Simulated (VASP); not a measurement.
# Rh (Fm-3m) in VASP: notebook

Runs on Rh. Level: PBE. Tasks: single point, relaxation of cell and atoms.

Program: VASP 6.6.1. These are calculated values, not measurements. Logs are shortened: lines on timing, memory, paths and dates and some standing lists are left out, and cuts for length are marked.

## 1. The cell of the first run

Symmetry: Fm-3m, No. 225, cubic system. The conventional cell has a = 3.835 Å, b = 3.835 Å, c = 3.835 Å, α = 90.00°, β = 90.00°, γ = 90.00°. Rh (site symmetry m-3m) has 12 Rh at 2.71 Å within 3.6 Å.

## 2. Single point, PBE

The input, INCAR:

```
  PREC = Accurate
  ENCUT = 500
  EDIFF = 1E-6
  ISMEAR = -1
  SIGMA = 0.15
  LREAL = False
  LASPH = True
  NELM = 120
  ALGO = Normal
  ISIF = 2
  LWAVE = False
  LCHARG = False
  GGA = PE
  NBANDS = 14
  GGA_COMPAT = False
```

The input, KPOINTS:

```
regular mesh
0
Gamma
  20 20 20
```

The input, POSCAR:

```
Rh
1.0
    0.0000000000      1.9174707392      1.9174707392
    1.9174707392      0.0000000000      1.9174707392
    1.9174707392      1.9174707392      0.0000000000
Rh
1
Direct
    0.0000000000      0.0000000000      0.0000000000
```

Potentials or basis: VASP PAW PBE potentials, release 64 (Rh_pv).

The run is started by

```
$ cat potpaw_PBE.64/Rh_pv/POTCAR > POTCAR
$ mpirun -np 1 vasp_std > vasp.out
```

OUTCAR:

```text
PREC = Accurate
   ENCUT = 500
   EDIFF = 1E-6
   ISMEAR = -1
   LREAL = False
   LASPH = True
   NELM = 120
   ISIF = 2
   GGA = PE

 ion  position               nearest neighbor table
   1  0.000  0.000  0.000-

  LATTYP: Found a face centered cubic cell.
 ALAT       =     3.8349414784

  Lattice vectors:

 A1 = (   0.0000000000,   1.9174707392,   1.9174707392)
 A2 = (   1.9174707392,   0.0000000000,   1.9174707392)
 A3 = (   1.9174707392,   1.9174707392,   0.0000000000)

Analysis of symmetry for initial positions (statically):
=====================================================================
 Subroutine PRICEL returns:
 Original cell was already a primitive cell.

 Routine SETGRP: Setting up the symmetry group for a
 face centered cubic supercell.

 Subroutine GETGRP returns: Found 48 space group operations
 (whereof 48 operations were pure point group operations)
 out of a pool of 48 trial point group operations.

The static configuration has the point symmetry O_h .

Analysis of symmetry for dynamics (positions and initial velocities):
=====================================================================
 Subroutine PRICEL returns:
 Original cell was already a primitive cell.

 Routine SETGRP: Setting up the symmetry group for a
 face centered cubic supercell.

 Subroutine GETGRP returns: Found 48 space group operations
 (whereof 48 operations were pure point group operations)
 out of a pool of 48 trial point group operations.

The dynamic configuration has the point symmetry O_h .

 Subroutine INISYM returns: Found 48 space group operations
 (whereof 48 operations are pure point group operations),
 and found     1 'primitive' translations

----------------------------------------------------------------------------------------

                                     Primitive cell

  volume of cell :      14.0999

  direct lattice vectors                    reciprocal lattice vectors
     0.000000000  1.917470739  1.917470739    -0.260760172  0.260760172  0.260760172
     1.917470739  0.000000000  1.917470739     0.260760172 -0.260760172  0.260760172
     1.917470739  1.917470739  0.000000000     0.260760172  0.260760172 -0.260760172

  length of vectors
     2.711713125  2.711713125  2.711713125     0.451649867  0.451649867  0.451649867

  position of ions in fractional coordinates (direct lattice)
     0.000000000  0.000000000  0.000000000

  ion indices of the primitive-cell ions
   primitive index   ion index
                 1           1

[... 78 lines left out ...]
   ISYM   =      2    0-nonsym 1-usesym 2-fastsym
   POTIM  = 0.5000    time-step for ionic-motion
   TEBEG  =    0.0;   TEEND  =   0.0 temperature during run
   PSTRESS=    0.0 pullay stress
   NELECT =      15.0000    total number of electrons
   NUPDOWN=      -1.0000    fix difference up-down
   EMIN   =  10.00;   EMAX   =-10.00  energy-range for DOS
   EFERMI =   0.00;   METHOD = LEGACY
   ISMEAR =    -1;   SIGMA  =   0.15  broadening in eV -4-tet -1-fermi 0-gaus
   EFERMI_NEDOS =   21; number of points for ismear=-14 and -15
   IALGO  =     38    algorithm
   IMIX   =      4    mixing-type and parameters
     AMIX     =   0.40;   BMIX     =  1.00
     AMIX_MAG =   1.60;   BMIX_MAG =  1.00
  volume/ion in A,a.u.               =      14.10        95.15
  Fermi-wavevector in a.u.,A,eV,Ry     =   1.671218  3.158145 38.000670  2.792970
  Thomas-Fermi vector in A             =   2.756579
   LORBIT       =      0    0 simple, 1 ext, 2 COOP (PROOUT), +10 PAW based schemes
   GGA     = PE    functional components
   LHFCALC =     F    Hartree Fock is set to
   AEXX    =    0.0000 exact exchange contribution
   IVDW    =     0    specifies the selected vdW correction
   LEPSILON=     F    determine dielectric tensor
   LRPA    =     F    only Hartree local field effects (RPA)
 non-spin polarized calculation
  energy-cutoff  :      500.00
  volume of cell :       14.10
 maximum number of plane-waves:       369
   NGX =  9   NGY =  9   NGZ =  9

 number of electron      15.0000002 magnetization

 Free energy of the ion-electron system (eV)
  ---------------------------------------------------
  ext. energy  EPLUGINS =         0.00000000
  ---------------------------------------------------
  free energy    TOTEN  =        -7.31034232 eV

  energy without entropy =       -7.20360234  energy(sigma->0) =       -7.25697233

 E-fermi :  11.4318     XC(G=0): -13.8685

 val. band max:       11.4269134608   @ k =  -0.4500   0.4500   0.0000
 cond. band min:      11.4362188325   @ k =   0.3500   0.0500   0.0000
 fundamental gap:      0.0093053716
 Fermi energy:        11.4317526458

 k-point     1 :       0.0000    0.0000    0.0000
  band No.  band energies     occupation
      1     -34.8791      2.00000
      2     -34.8791      2.00000
      3     -34.8791      2.00000
      4       3.6731      2.00000
      5       8.4942      2.00000
      6       8.4942      2.00000
      7       8.4942      2.00000
      8      10.4970      1.99608
      9      10.4970      1.99608
     10      27.4584      0.00000
     11      32.0700      0.00000
     12      32.7740      0.00000
     13      32.7740      0.00000
     14      32.7740      0.00000
[... 377 lines left out ...]
      1     -35.4384      2.00000
      2     -34.9752      2.00000
      3     -34.9530      2.00000
      4       5.7394      2.00000
      5       8.5537      2.00000
      6       8.6350      2.00000
      7       9.9135      1.99992
      8      11.2669      1.50014
      9      11.9938      0.04610
     10      22.5892      0.00000
     11      27.8028      0.00000
     12      32.0697      0.00000
     13      32.8979      0.00000
     14      34.5037      0.00000

 [... further k-points ...]

------------------------ aborting loop because EDIFF is reached ----------------------------------------

  FORCE on cell =-STRESS in cart. coord.  units (eV):
  Direction    XX          YY          ZZ          XY          YZ          ZX
  --------------------------------------------------------------------------------------
  -------------------------------------------------------------------------------------
  Total        0.0094475      0.0094475      0.0094475      0.0000000      0.0000000     -0.0000000
  in kB        1.0735183      1.0735183      1.0735183      0.0000000      0.0000000     -0.0000000
  external PRESSURE =       1.0735183 kB  Pullay stress =       0.0000000 kB

 VOLUME and BASIS-vectors are now :
 -----------------------------------------------------------------------------
  energy-cutoff  :      500.00
  volume of cell :       14.10
      direct lattice vectors                 reciprocal lattice vectors
     0.000000000  1.917470739  1.917470739    -0.260760172  0.260760172  0.260760172
     1.917470739  0.000000000  1.917470739     0.260760172 -0.260760172  0.260760172
     1.917470739  1.917470739  0.000000000     0.260760172  0.260760172 -0.260760172

 POSITION                                       TOTAL-FORCE (eV/Angst)
 -----------------------------------------------------------------------------------
      0.00000      0.00000      0.00000        -0.000000      0.000000     -0.000000
 -----------------------------------------------------------------------------------
    total drift:                               -0.000000     -0.000000     -0.000000

  FREE ENERGIE OF THE ION-ELECTRON SYSTEM (eV)
  ---------------------------------------------------
  free  energy   TOTEN  =        -7.3103423209 eV

  energy  without entropy=       -7.2036023424  energy(sigma->0) =       -7.25697233
```

stdout:

```text
POSCAR found type information on POSCAR Rh
 POSCAR found :  1 types and       1 ions
 scaLAPACK will be used
 LDA part: xc-table for (Slater+PW92), standard interpolation
 POSCAR, INCAR and KPOINTS ok, starting setup
 FFT: planning ... GRIDC
 FFT: planning ... GRID_SOFT
 FFT: planning ... GRID
 WAVECAR not read
 entering main loop
```

It took 18 s on 1 thread of AMD EPYC 9R45 (Zen 5), shared host; peak memory 0.13 GiB.

What came out:

| Quantity | Value |
| --- | --- |
| Free energy | -7.3103 eV |
| Pressure | 0.1 GPa |
| Band gap on the k mesh | zero (an odd number of electrons rules out a gap without spin polarisation) |

Levels at points of the mesh, in eV from the Fermi level:
| k point | band 5 | band 6 | band 7 | band 8 | band 9 | band 10 |
| --- | --- | --- | --- | --- | --- | --- |
| (0.00, 0.00, 0.00) | -2.94 | -2.94 | -2.94 | -0.93 | -0.93 | 16.03 |
| (0.50, 0.00, 0.00) | -3.01 | -3.01 | 0.57 | 0.57 | 0.78 | 8.41 |
| (0.50, 0.50, 0.00) | -5.70 | 0.53 | 0.97 | 0.97 | 3.25 | 11.97 |

## 3. Relaxation of cell and atoms, PBE

The input, INCAR:

```
SYSTEM = Rh
  PREC = Accurate
  ENCUT = 500
  EDIFF = 1E-7
  ISMEAR = 0
  SIGMA = 0.1
  LREAL = .False.
  LASPH = .True.
  NELM = 120
  ALGO = Normal
  ISIF = 3
  LWAVE = .False.
  LCHARG = .False.
  GGA = PE
  IBRION = 2
  NSW = 100
  EDIFFG = -0.002
  GGA_COMPAT = .False.
  NELMIN = 4
```

The input, KPOINTS:

```
Automatic mesh
0
Gamma
  18 18 18
  0 0 0
```

The input, POSCAR:

```
Rh
1.0
    0.0000000000      1.9177922753      1.9177922753
    1.9177922753      0.0000000000      1.9177922753
    1.9177922753      1.9177922753      0.0000000000
Rh
1
Direct
    0.0000000000      0.0000000000      0.0000000000
```

Potentials or basis: VASP PAW PBE potentials, release 64 (Rh_pv).

The run is started by

```
$ cat potpaw_PBE.64/Rh_pv/POTCAR > POTCAR
$ mpirun -np 1 vasp_std > vasp.out
```

Wall time 28 s (1 thread of AMD EPYC 9R45 (Zen 5), shared host); peak memory 0.12 GiB.

It converged, with:

- Free energy: -7.2617 eV
- Relaxed volume: 14.05 Å³/atom
- Relaxed cell: a = 2.708 Å, b = 2.708 Å, c = 2.708 Å, α = 60.00°, β = 60.00°, γ = 60.00°
- Space group after relaxing (to 0.1 Å): Fm-3m (No. 225)
- Energy gained by relaxing: 0.2 meV/atom
- Ionic steps: 3
- Pressure after relaxing: 0.0 GPa
- Band gap on the k mesh: zero (an odd number of electrons rules out a gap without spin polarisation)

The path:
| step | energy change (eV) | largest force (eV/Å) | pressure (GPa) | volume (Å³) |
| --- | --- | --- | --- | --- |
| 1 | 0.0000 | 0.0000 | -1.03 | 14.11 |
| 2 | 0.0007 | 0.0000 | 2.39 | 13.92 |
| 3 | -0.0002 | 0.0000 | 0.01 | 14.05 |

Final structure:
```xyz
1
Lattice="0.0000 1.9152 1.9152 1.9152 0.0000 1.9152 1.9152 1.9152 0.0000" Properties=species:S:1:pos:R:3 pbc="T T T"
Rh    0.0000    0.0000    0.0000
```

Levels at points of the mesh, in eV from the Fermi level:
```tsv
k point	band 3	band 4	band 5	band 6	band 7	band 8	band 9	band 10	band 11
(0.00, 0.00, 0.00)	-46.35	-7.80	-2.98	-2.98	-2.98	-0.97	-0.97	16.01	20.58
(0.50, 0.00, 0.00)	-46.44	-5.94	-3.05	-3.05	0.54	0.54	0.76	8.42	15.50
(0.50, 0.50, 0.00)	-46.60	-6.12	-5.76	0.51	0.94	0.94	3.24	12.00	13.19
```
